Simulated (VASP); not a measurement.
Write the native input for VASP 6.6.1 that does the following.

* Task: single point
* Functional: PBE
* Potentials or basis: VASP PAW PBE potentials, release 64 (Rh_pv, O)
* Cutoff: 520 eV
* k mesh: 18 × 18 × 18
* Occupations: fermi-dirac, width 0.0612256 eV
* Spin: no spin polarisation
* Dipole correction: no
* Further INCAR settings: ALGO = Normal; EDIFF = 1e-06; NBANDS = 25

The structure of Rh2O (antifluorite type) lies in POSCAR:

```
Rh2O
1.0
    0.0000000000      2.6520930053      2.6520930053
    2.6520930053      0.0000000000      2.6520930053
    2.6520930053      2.6520930053      0.0000000000
Rh O
2 1
Direct
    0.2500000000      0.2500000000      0.2500000000
    0.7500000000      0.7500000000      0.7500000000
    0.0000000000      0.0000000000      0.0000000000
```

One way to write it, as run:

INCAR

```
PREC = Accurate ; ENCUT = 520
EDIFF = 1E-6 ; ISMEAR = -1
SIGMA = 0.06122561905347299 ; LREAL = False
LASPH = True ; NELM = 100
ALGO = Normal ; ISIF = 2
LWAVE = False ; LCHARG = True
GGA = PE ; LELF = True
LVHAR = True ; NBANDS = 25
```

KPOINTS

```
Automatic mesh
0
Gamma
  18 18 18
```

Potentials or basis: VASP PAW PBE potentials, release 64 (Rh_pv, O).

Launch:

```sh
$ cat potpaw_PBE.64/Rh_pv/POTCAR potpaw_PBE.64/O/POTCAR > POTCAR
$ mpirun -np 1 vasp_std > vasp.out
```

It gave:

```
Pressure               : 8.5 GPa
Band gap on the k mesh : zero (bands 18 and 19 overlap by 0.65 eV)
```

Caveat: the cell stands under pressure.

It took 2.8 min on 1 thread of AMD EPYC 9755 128-Core Processor, with other jobs on the host, peak memory 0.23 GiB.
